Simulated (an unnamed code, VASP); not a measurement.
## Ge2Cl in VASP and in the unnamed code

```xyz
3
Lattice="0.0000 3.1087 3.1087 3.1087 0.0000 3.1087 3.1087 3.1087 0.0000" Properties=species:S:1:pos:R:3 pbc="T T T"
Ge    1.5544    1.5544    1.5544
Ge    4.6631    4.6631    4.6631
Cl    0.0000    0.0000    0.0000
```

Alike in both runs: task relaxation of cell and atoms; functional PBE; k mesh 6 × 6 × 6; occupations gaussian, width 0.1 eV; no spin polarisation.

|  | VASP | unnamed code |
| --- | --- | --- |
| version | VASP 6.6.1 | unnamed code |
| potentials or method | VASP PAW PBE potentials, release 64 (Ge_d, Cl), cutoff 600 eV | scalar-relativistic, plane waves, PAW |
| valence electrons in the cell | 35 | 35 |

```tsv
	VASP	unnamed code	unnamed code less VASP
gap on the k mesh at the Fermi level, each at its own relaxed structure (eV)	none	none	-
relaxed volume (Å³/atom)	24.03	24.15	+0.121
relaxed cell length with the largest relative difference (Å)	4.671	4.679	+0.0079
```

A gap of «none» marks a metal or a gap that the smearing closes.

Noted on VASP's run: the volume moved by over 15 %.

Time and hardware:

- unnamed code: 11 s of wall time on 1 thread of an Intel Xeon Platinum 8259CL (Skylake/Cascade Lake), started by `dft run input.yaml --threads 1 --pin off --max-ram 2560MiB --backend cpu --events-out ev --progress --plain --runs-dir out`.

Each run was timed once on a shared host, so it is rough. The unnamed code's time covers its whole relaxation, of 6 steps. The unnamed code was a development build. These times show the scale of the cost.
